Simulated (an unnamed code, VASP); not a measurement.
## AlZn36H9C3O36 in VASP and in the unnamed code

```
CELL_PARAMETERS angstrom
9.75000 0.00000 0.00000
0.00000 10.41400 0.00000
0.00000 0.00000 22.06736
ATOMIC_POSITIONS crystal
Zn 0.16667 0.00000 0.11329
Zn 0.00000 0.25000 0.15580
Zn 0.00048 0.00212 0.24251
Zn 0.16650 0.25471 0.28268
Zn 0.16505 0.00136 0.37148
Zn 0.00117 0.27062 0.39913
Zn 0.16667 0.50000 0.11329
Zn 0.00000 0.75000 0.15580
Zn 0.00034 0.50363 0.24277
Zn 0.17033 0.75296 0.28441
Zn 0.16713 0.50580 0.37425
Zn 0.00136 0.76743 0.39733
Zn 0.50000 0.00000 0.11329
Zn 0.33333 0.25000 0.15580
Zn 0.33340 0.00405 0.24171
Zn 0.50028 0.25479 0.28265
Zn 0.50211 0.00165 0.37149
Zn 0.33340 0.27344 0.39888
Zn 0.50000 0.50000 0.11329
Zn 0.33333 0.75000 0.15580
Zn 0.33331 0.50258 0.24264
Zn 0.49615 0.75305 0.28462
Zn 0.49965 0.50591 0.37411
Zn 0.33273 0.74936 0.42103
Zn 0.83333 0.00000 0.11329
Zn 0.66667 0.25000 0.15580
Zn 0.66633 0.00207 0.24254
Zn 0.83338 0.25375 0.28243
Zn 0.83359 0.00261 0.37317
Zn 0.66577 0.27094 0.39909
Zn 0.83333 0.50000 0.11329
Zn 0.66667 0.75000 0.15580
Zn 0.66643 0.50376 0.24274
Zn 0.83331 0.75338 0.28178
Zn 0.83350 0.50098 0.37413
Zn 0.66529 0.76729 0.39734
O 0.16667 0.18850 0.11329
O 0.00000 0.43850 0.15580
O 0.00040 0.19183 0.24307
O 0.16679 0.44434 0.28513
O 0.16801 0.19187 0.37053
O 0.00103 0.44699 0.41297
O 0.16667 0.68850 0.11329
O 0.00000 0.93850 0.15580
O 0.00211 0.69321 0.24345
O 0.16834 0.94377 0.28432
O 0.17297 0.69639 0.37140
O 0.00016 0.94421 0.41054
O 0.50000 0.18850 0.11329
O 0.33333 0.43850 0.15580
O 0.33340 0.19324 0.24306
O 0.49995 0.44447 0.28509
O 0.49896 0.19211 0.37052
O 0.33352 0.44887 0.41407
O 0.50000 0.68850 0.11329
O 0.33333 0.93850 0.15580
O 0.33341 0.69165 0.24231
O 0.49843 0.94380 0.28435
O 0.49299 0.69675 0.37188
O 0.33369 0.95151 0.41508
O 0.83333 0.18850 0.11329
O 0.66667 0.43850 0.15580
O 0.66636 0.19181 0.24306
O 0.83334 0.44361 0.28435
O 0.83340 0.19322 0.37062
O 0.66572 0.44733 0.41294
O 0.83333 0.68850 0.11329
O 0.66667 0.93850 0.15580
O 0.66431 0.69334 0.24356
O 0.83344 0.94342 0.28383
O 0.83331 0.69110 0.36971
O 0.66697 0.94410 0.41036
Al 0.33309 0.94930 0.49764
C 0.16267 0.01445 0.53404
C 0.31901 0.73224 0.51399
C 0.50519 0.01342 0.53320
H 0.16123 0.12033 0.53099
H 0.06883 0.97949 0.51205
H 0.15714 0.99164 0.58270
H 0.35671 0.63262 0.51005
H 0.38424 0.77117 0.55058
H 0.21336 0.72595 0.53084
H 0.50948 0.99478 0.58232
H 0.50912 0.11896 0.52824
H 0.59891 0.97534 0.51227
```

Alike in both runs: task single point; functional PBE; dispersion D4; k mesh 1 × 1 × 1; occupations gaussian, width 0.03 eV; no spin polarisation.

|  | VASP | unnamed code |
| --- | --- | --- |
| version | VASP 6.6.1 | unnamed code |
| potentials or method | VASP PAW PBE potentials, release 64 (Zn, O, Al, C, H) | scalar-relativistic, plane waves, PAW |
| plane-wave cutoff (eV) | 520 | 420 |
| valence electrons in the cell | 672 | 672 |

VASP gave:

```
rms of the force components (eV/Å) : 0.315
```

Task: What did the unnamed code give for the same quantities?

Result: rms of the force components (eV/Å): 0.324.

The k mesh is coarse, so the values compare programs but aren't converged.

Time and hardware:

- unnamed code: 17 s of wall time on 8 threads of an Arm Neoverse V1, started by `dft run input.yaml --threads 8 --pin off --max-ram 15360MiB --backend cpu --events-out ev --progress --plain --runs-dir out`.

Each run was timed once on a host shared with other jobs, which can slow it. A run may also have computed things that aren't shown. The unnamed code was a development build.
